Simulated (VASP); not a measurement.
A run of VASP 6.6.1:

Contents of INCAR:

```
SYSTEM = Re3B
PREC = Accurate ; ENCUT = 520
EDIFF = 1E-6 ; ISMEAR = 0
SIGMA = 0.1 ; LREAL = .False.
LASPH = .True. ; NELM = 80
ALGO = Fast ; ISIF = 2
LWAVE = .False. ; LCHARG = .False.
GGA = PS ; NBANDS = 34
```

The input KPOINTS:

```
Automatic mesh
0
Gamma
  12 12 6
  0 0 0
```

POSCAR

```
Re3B
1.0
    1.4263265072     -4.6167290175      0.0000000000
    1.4263265072      4.6167290175      0.0000000000
    0.0000000000      0.0000000000      7.1956897920
Re B
6 2
Direct
    0.5749494450      0.4250505550      0.2500000000
    0.4250505550      0.5749494450      0.7500000000
    0.8666460937      0.1333539063      0.0644663318
    0.1333539063      0.8666460937      0.5644663318
    0.1333539063      0.8666460937      0.9355336682
    0.8666460937      0.1333539063      0.4355336682
    0.2542826037      0.7457173963      0.2500000000
    0.7457173963      0.2542826037      0.7500000000
```

Potentials or basis: VASP PAW PBE potentials, release 64 (Re, B).

Launch:

```sh
$ cat potpaw_PBE.64/Re/POTCAR potpaw_PBE.64/B/POTCAR > POTCAR
$ mpirun -np 1 vasp_std > vasp.out
```

Hardware: 1 thread of Intel(R) Xeon(R) 6975P-C (Granite Rapids), on a shared host.

**Question.** Estimate the wall time of this run.

**Answer.** Wall time 13 min on 1 thread of Intel(R) Xeon(R) 6975P-C (Granite Rapids), on a shared host, peak memory 0.57 GiB. Counts: scf iterations 26, k points 172.
